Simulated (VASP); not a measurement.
# CuI (P6_3/mmc) in VASP: further runs

CuI is run at these levels: PBE; tasks: single point.

Everything below comes from runs of VASP 6.6.1. Logs are shortened: lines on timing, memory, paths and dates and some standing lists are left out, and cuts for length are marked.

**1. The cell of the first run**

The structure is hexagonal, space group P6_3/mmc (No. 194). Conventional cell: a = 4.382 Å, b = 4.382 Å, c = 8.201 Å, α = 90.00°, β = 90.00°, γ = 120.00°. Within 3.3 Å of Cu (site symmetry -6m2) lie 3 I at 2.53 Å. I (site symmetry -6m2) has 3 Cu at 2.53 Å within 3.3 Å.

**2. Single point, PBE**

INCAR reads:

```
PREC = Accurate
ENCUT = 600
EDIFF = 1E-6
ISMEAR = 0
SIGMA = 0.1
LREAL = F
LASPH = T
NELM = 120
ALGO = Normal
ISIF = 2
LWAVE = F
LCHARG = T
GGA = PE
LELF = T
LVHAR = T
NBANDS = 26
GGA_COMPAT = F
```

KPOINTS reads:

```
regular mesh
0
Gamma
  6 6 2
```

POSCAR reads:

```
CuI
1.0
    4.3823811596      0.0000000000      0.0000000000
   -2.1911905798      3.7952534132      0.0000000000
    0.0000000000      0.0000000000      8.2007813070
Cu I
2 2
Direct
    0.3333333333      0.6666666667      0.2500000000
    0.6666666667      0.3333333333      0.7500000000
    0.3333333333      0.6666666667      0.7500000000
    0.6666666667      0.3333333333      0.2500000000
```

Potentials or basis: VASP PAW PBE potentials, release 64 (Cu, I).

Launch:

```bash
$ cat potpaw_PBE.64/Cu/POTCAR potpaw_PBE.64/I/POTCAR > POTCAR
$ mpirun -np 1 vasp_std > vasp.out
```

OUTCAR:

```text
PREC = Accurate
   ENCUT = 600
   EDIFF = 1E-6
   ISMEAR = 0
   LREAL = F
   LASPH = T
   NELM = 120
   ISIF = 2
   GGA = PE

 ion  position               nearest neighbor table
   1  0.333  0.667  0.250-   4 2.53   4 2.53   4 2.53
   2  0.667  0.333  0.750-   3 2.53   3 2.53   3 2.53
   3  0.333  0.667  0.750-   2 2.53   2 2.53   2 2.53
   4  0.667  0.333  0.250-   1 2.53   1 2.53   1 2.53

  LATTYP: Found a hexagonal cell.
 ALAT       =     4.3823811596
 C/A-ratio  =     1.8713071749

  Lattice vectors:

 A1 = (   4.3823811596,   0.0000000000,   0.0000000000)
 A2 = (  -2.1911905798,   3.7952534132,   0.0000000000)
 A3 = (   0.0000000000,   0.0000000000,   8.2007813070)

Analysis of symmetry for initial positions (statically):
=====================================================================
 Subroutine PRICEL returns:
 Original cell was already a primitive cell.

 Routine SETGRP: Setting up the symmetry group for a
 hexagonal supercell.

 Subroutine GETGRP returns: Found 24 space group operations
 (whereof 12 operations were pure point group operations)
 out of a pool of 24 trial point group operations.

The static configuration has the point symmetry D_3d.
 The point group associated with its full space group is D_6h.

Analysis of symmetry for dynamics (positions and initial velocities):
=====================================================================
 Subroutine PRICEL returns:
 Original cell was already a primitive cell.

 Routine SETGRP: Setting up the symmetry group for a
 hexagonal supercell.

 Subroutine GETGRP returns: Found 24 space group operations
 (whereof 12 operations were pure point group operations)
 out of a pool of 24 trial point group operations.

The dynamic configuration has the point symmetry D_3d.
 The point group associated with its full space group is D_6h.

 Subroutine INISYM returns: Found 24 space group operations
 (whereof 12 operations are pure point group operations),
 and found     1 'primitive' translations

----------------------------------------------------------------------------------------

                                     Primitive cell

  volume of cell :     136.3974

  direct lattice vectors                    reciprocal lattice vectors
     4.382381160  0.000000000  0.000000000     0.228186450  0.131743508  0.000000000
    -2.191190580  3.795253413  0.000000000     0.000000000  0.263487017  0.000000000
     0.000000000  0.000000000  8.200781307     0.000000000  0.000000000  0.121939601

  length of vectors
     4.382381160  4.382381160  8.200781307     0.263487017  0.263487017  0.121939601

  position of ions in fractional coordinates (direct lattice)
     0.333333333  0.666666667  0.250000000
     0.666666667  0.333333333  0.750000000
     0.333333333  0.666666667  0.750000000
     0.666666667  0.333333333  0.250000000

  ion indices of the primitive-cell ions
   primitive index   ion index
                 1           1
                 2           2
                 3           3
                 4           4

----------------------------------------------------------------------------------------

 KPOINTS: regular mesh

Automatic generation of k-mesh.
 Grid dimensions read from file:
 generate k-points for:    6    6    2

 Generating k-lattice:

  Cartesian coordinates                     Fractional coordinates (reciprocal lattice)
     0.038031075  0.021957251  0.000000000     0.166666667  0.000000000  0.000000000
     0.000000000  0.043914503  0.000000000     0.000000000  0.166666667  0.000000000
     0.000000000  0.000000000  0.060969800     0.000000000  0.000000000  0.500000000

  Length of vectors
     0.043914503  0.043914503  0.060969800

  Shift w.r.t. Gamma in fractional coordinates (k-lattice)
     0.000000000  0.000000000  0.000000000

 Subroutine IBZKPT returns following result:
 ===========================================

 Found     14 irreducible k-points:

 Following reciprocal coordinates:
            Coordinates               Weight
  0.000000  0.000000  0.000000      1.000000
  0.166667  0.000000  0.000000      6.000000
  0.333333  0.000000  0.000000      6.000000
  0.500000  0.000000  0.000000      3.000000
  0.166667  0.166667  0.000000      6.000000
  0.333333  0.166667  0.000000     12.000000
  0.333333  0.333333  0.000000      2.000000
  0.000000  0.000000  0.500000      1.000000
  0.166667  0.000000  0.500000      6.000000
  0.333333  0.000000  0.500000      6.000000
  0.500000  0.000000  0.500000      3.000000
  0.166667  0.166667  0.500000      6.000000
  0.333333  0.166667  0.500000     12.000000
  0.333333  0.333333  0.500000      2.000000
   k-points           NKPTS =     14   k-points in BZ     NKDIM =     14   number of bands    NBANDS=     26
   number of dos      NEDOS =    301   number of ions     NIONS =      4
   total plane-waves  NPLWV =  90720
   dimension x,y,z NGX =    36 NGY =   36 NGZ =   70
   dimension x,y,z NGXF=    72 NGYF=   72 NGZF=  140
   ions per type =               2   2
   NGX,Y,Z   is equivalent  to a cutoff of  13.66, 13.66, 14.19 a.u.
   NGXF,Y,Z  is equivalent  to a cutoff of  27.31, 27.31, 28.38 a.u.
 SYSTEM =  unknown system
   PREC   = accura    normal or accurate (medium, high low for compatibility)
   ISTART =      0    job   : 0-new  1-cont  2-samecut
   ICHARG =      2    charge: 1-file 2-atom 10-const
   ISPIN  =      1    spin polarized calculation?
   LNONCOLLINEAR =      F non collinear calculations
   LSORBIT =      F    spin-orbit coupling
   LASPH  =      T    aspherical Exc in radial PAW
   ENCUT  =  600.0 eV  44.10 Ry    6.64 a.u.   8.75  8.75 16.38*2*pi/ulx,y,z
   NELM   =    120;   NELMIN=  2; NELMDL= -5     # of ELM steps
   EDIFF  = 0.1E-05   stopping-criterion for ELM
   LREAL  =      F    real-space projection
   EDIFFG = 0.1E-04   stopping-criterion for IOM
   NSW    =      0    number of steps for IOM
   IBRION =     -1    ionic relax: 0-MD 1-quasi-New 2-CG
   NFREE  =      0    steps in history (QN), initial steepest desc. (CG)
   ISIF   =      2    stress and relaxation
   ISYM   =      2    0-nonsym 1-usesym 2-fastsym
   POTIM  = 0.5000    time-step for ionic-motion
   TEBEG  =    0.0;   TEEND  =   0.0 temperature during run
   PSTRESS=    0.0 pullay stress
   NELECT =      36.0000    total number of electrons
   NUPDOWN=      -1.0000    fix difference up-down
   EMIN   =  10.00;   EMAX   =-10.00  energy-range for DOS
   EFERMI =   0.00;   METHOD = LEGACY
   ISMEAR =     0;   SIGMA  =   0.10  broadening in eV -4-tet -1-fermi 0-gaus
   EFERMI_NEDOS =   21; number of points for ismear=-14 and -15
   IALGO  =     38    algorithm
   IMIX   =      4    mixing-type and parameters
     AMIX     =   0.40;   BMIX     =  1.00
     AMIX_MAG =   1.60;   BMIX_MAG =  1.00
  volume/ion in A,a.u.               =      34.10       230.11
  Fermi-wavevector in a.u.,A,eV,Ry     =   1.050123  1.984445 15.003945  1.102759
  Thomas-Fermi vector in A             =   2.185114
   LORBIT       =      0    0 simple, 1 ext, 2 COOP (PROOUT), +10 PAW based schemes
   GGA     = PE    functional components
   LHFCALC =     F    Hartree Fock is set to
   AEXX    =    0.0000 exact exchange contribution
   IVDW    =     0    specifies the selected vdW correction
   LEPSILON=     F    determine dielectric tensor
   LRPA    =     F    only Hartree local field effects (RPA)
 non-spin polarized calculation
 Gauss-broadening in eV      SIGMA  =   0.10
  energy-cutoff  :      600.00
  volume of cell :      136.40
 maximum number of plane-waves:      4599
 NGX is ok and might be reduce to    36
   NGX = 17   NGY = 17   NGZ = 33

 number of electron      35.9999997 magnetization

 Free energy of the ion-electron system (eV)
  ---------------------------------------------------
  ext. energy  EPLUGINS =         0.00000000
  ---------------------------------------------------
  free energy    TOTEN  =       -10.83004606 eV

  energy without entropy =      -10.83004606  energy(sigma->0) =      -10.83004606

 E-fermi :   3.0776     XC(G=0):  -7.8962

 val. band max:        2.5980024153   @ k =   0.0000   0.0000   0.0000
 cond. band min:       3.7733800923   @ k =   0.0000   0.0000   0.0000
 fundamental gap:      1.1753776770
 Fermi energy:         3.0775835930

 k-point     1 :       0.0000    0.0000    0.0000
  band No.  band energies     occupation
      1     -10.9348      2.00000
      2     -10.7883      2.00000
      3      -1.3406      2.00000
      4      -1.3406      2.00000
      5      -1.2897      2.00000
      6      -1.2897      2.00000
[... 18 lines left out ...]
     25       8.2623      0.00000
     26       8.8523      0.00000

 k-point     2 :       0.1667    0.0000    0.0000
  band No.  band energies     occupation
      1     -10.8415      2.00000
      2     -10.7089      2.00000
      3      -1.6911      2.00000
      4      -1.6282      2.00000
      5      -1.2929      2.00000
      6      -1.2190      2.00000
[... 18 lines left out ...]
     25       8.5325      0.00000
     26       8.6513      0.00000

 k-point     3 :       0.3333    0.0000    0.0000
  band No.  band energies     occupation
      1     -10.6359      2.00000
      2     -10.5451      2.00000
      3      -2.3893      2.00000
      4      -2.2801      2.00000
      5      -1.1733      2.00000
      6      -1.0549      2.00000
[... 18 lines left out ...]
     25      10.1098      0.00000
     26      10.1814      0.00000

 k-point     4 :       0.5000    0.0000    0.0000
  band No.  band energies     occupation
      1     -10.5164      2.00000
      2     -10.4661      2.00000
      3      -2.7287      2.00000
      4      -2.5972      2.00000
      5      -1.0982      2.00000
      6      -0.9532      2.00000
[... 18 lines left out ...]
     25       9.9708      0.00000
     26      10.2521      0.00000
[... 206 lines left out ...]
      1     -10.6392      2.00000
      2     -10.6392      2.00000
      3      -2.1316      2.00000
      4      -2.1316      2.00000
      5      -1.2256      2.00000
      6      -1.2256      2.00000
[... 18 lines left out ...]
     25       9.9550      0.00000
     26       9.9550      0.00000

 k-point    13 :       0.3333    0.1667    0.5000
  band No.  band energies     occupation
      1     -10.4925      2.00000
      2     -10.4925      2.00000
      3      -2.5302      2.00000
      4      -2.5302      2.00000
      5      -1.2559      2.00000
      6      -1.2559      2.00000
[... 18 lines left out ...]
     25       9.7892      0.00000
     26       9.7892      0.00000

 k-point    14 :       0.3333    0.3333    0.5000
  band No.  band energies     occupation
      1     -10.4422      2.00000
      2     -10.4422      2.00000
      3      -2.4758      2.00000
      4      -2.4758      2.00000
      5      -1.5331      2.00000
      6      -1.5331      2.00000
[... 18 lines left out ...]
     25      10.1561      0.00000
     26      10.1562      0.00000

------------------------ aborting loop because EDIFF is reached ----------------------------------------

  FORCE on cell =-STRESS in cart. coord.  units (eV):
  Direction    XX          YY          ZZ          XY          YZ          ZX
  --------------------------------------------------------------------------------------
  -------------------------------------------------------------------------------------
  Total        0.2153726      0.2153726      0.0045798      0.0000000      0.0000000      0.0000000
  in kB        2.5298501      2.5298501      0.0537964      0.0000000      0.0000000      0.0000000
  external PRESSURE =       1.7044989 kB  Pullay stress =       0.0000000 kB

 VOLUME and BASIS-vectors are now :
 -----------------------------------------------------------------------------
  energy-cutoff  :      600.00
  volume of cell :      136.40
      direct lattice vectors                 reciprocal lattice vectors
     4.382381160  0.000000000  0.000000000     0.228186450  0.131743508  0.000000000
    -2.191190580  3.795253413  0.000000000     0.000000000  0.263487017  0.000000000
     0.000000000  0.000000000  8.200781307     0.000000000  0.000000000  0.121939601

 POSITION                                       TOTAL-FORCE (eV/Angst)
 -----------------------------------------------------------------------------------
     -0.00000      2.53017      2.05020        -0.000000     -0.000000      0.000000
      2.19119      1.26508      6.15059        -0.000000      0.000000      0.000000
     -0.00000      2.53017      6.15059        -0.000000      0.000000      0.000000
      2.19119      1.26508      2.05020         0.000000      0.000000      0.000000
 -----------------------------------------------------------------------------------
    total drift:                               -0.000000      0.000000      0.000000

  FREE ENERGIE OF THE ION-ELECTRON SYSTEM (eV)
  ---------------------------------------------------
  free  energy   TOTEN  =       -10.8300460597 eV

  energy  without entropy=      -10.8300460597  energy(sigma->0) =      -10.83004606
```

Run time: 1.8 min. Hardware: 1 thread of Oxide Virtual Turin-like, shared host; peak memory 0.27 GiB.

Results:

| Property | Result |
| --- | --- |
| Free energy | -10.8300 eV |
| Pressure | 0.2 GPa |
| Band gap on the k mesh | 1.18 eV |

Caveat: spin-orbit coupling is left out, which moves the levels of the heavy elements.

**3. Single point, PBE**

This run uses another cell than the first one, of 34.21 Å³/atom.

INCAR reads:

```
ALGO = Normal ; EDIFF = 1E-6
ENCUT = 600 ; GGA = PE
GGA_COMPAT = F ; ISIF = 2
ISMEAR = 0 ; LASPH = T
LCHARG = F ; LREAL = F
LWAVE = F ; NBANDS = 26
NELM = 120 ; PREC = Accurate
SIGMA = 0.02
```

KPOINTS reads:

```
k-points
0
Gamma
  6 6 4
```

POSCAR reads:

```
CuI
1.0
    4.3886829593      0.0000000000      0.0000000000
   -2.1943414796      3.8007109319      0.0000000000
    0.0000000000      0.0000000000      8.2025839977
Cu I
2 2
Direct
    0.3333333333      0.6666666667      0.2500000000
    0.6666666667      0.3333333333      0.7500000000
    0.3333333333      0.6666666667      0.7500000000
    0.6666666667      0.3333333333      0.2500000000
```

Potentials or basis: VASP PAW PBE potentials, release 64 (Cu, I).

Launch:

```bash
$ cat potpaw_PBE.64/Cu/POTCAR potpaw_PBE.64/I/POTCAR > POTCAR
$ mpirun -np 1 vasp_std > vasp.out
```

It took 4.2 min on 1 thread of Oxide Virtual Turin-like, shared host; peak memory 0.29 GiB.

Results (log left out):

```yaml
Free_energy: -10.8306 eV
Pressure: 0.0 GPa
Band_gap_on_the_k_mesh: 1.17 eV
```

Stress tensor (GPa, compression positive):
```
 0.06  0.00  0.00
 0.00  0.06  0.00
 0.00  0.00 -0.02
```

Levels at points of the mesh, in eV from the valence-band top:
```csv
k point,band 15,band 16,band 17,band 18,band 19,band 20,band 21,band 22
"(0.00, 0.00, 0.00)",-0.10,-0.10,0.00,0.00,1.17,1.50,5.12,5.12
"(0.50, 0.00, 0.00)",-1.38,-1.30,-1.15,-0.88,2.65,2.94,3.54,4.59
"(0.00, 0.00, 0.50)",-0.05,-0.05,-0.05,-0.05,1.55,1.55,5.23,5.23
"(0.50, 0.00, 0.50)",-1.33,-1.33,-0.93,-0.93,2.80,2.80,3.46,3.46
```

Caveat: spin-orbit coupling is left out, which moves the levels of the heavy elements. A k mesh can miss the band edges.
